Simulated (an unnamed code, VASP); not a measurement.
## Al9H in VASP and in the unnamed code

```
CELL_PARAMETERS angstrom
2.85432 0.00000 0.00000
-1.42716 9.70333 0.00000
0.00000 0.00000 21.79027
ATOMIC_POSITIONS crystal
Al 0.53245 0.06490 0.18357
Al 0.67097 0.34194 0.22928
Al 0.29867 0.59735 0.23842
Al 0.92638 0.85275 0.24756
Al 0.06397 0.12774 0.29371
Al 0.19959 0.40427 0.34526
Al 0.82885 0.65971 0.35245
Al 0.45264 0.91113 0.36076
Al 0.59252 0.18146 0.40340
H 0.21752 0.80646 0.55347
```

Alike in both runs: task single point; functional PBE; k mesh 9 × 3 × 1; occupations gaussian, width 0.1 eV; no spin polarisation.

|  | VASP | unnamed code |
| --- | --- | --- |
| version | VASP 6.6.1 | unnamed code |
| potentials or method | VASP PAW PBE potentials, release 64 (Al, H) | scalar-relativistic, plane waves, PAW |
| plane-wave cutoff (eV) | 520 | 420 |
| valence electrons in the cell | 28 | 28 |

```csv
,VASP,unnamed code,unnamed code less VASP
gap on the k mesh at the Fermi level (eV),none,none,-
rms of the force components (eV/Å),0.076,0.076,+0.0001
"work function, face that differs most (eV)",4.15,4.15,-0.002
```

Atom by atom the forces differ by 0.001 eV/Å (rms over components). A gap of «none» marks a metal or a gap that the smearing closes.

Time and hardware:

- unnamed code: 21 s of wall time on 1 thread of an Intel Xeon 6975P-C (Granite Rapids), started by `dft run input.yaml --threads 1 --pin off --max-ram 3072MiB --backend cpu --events-out ev --progress --plain --runs-dir out`.

Each time is that of a single run on a host shared with other jobs, which can slow it. A time includes anything else that the run computed. The unnamed code was a development build. These times show the scale of the cost.
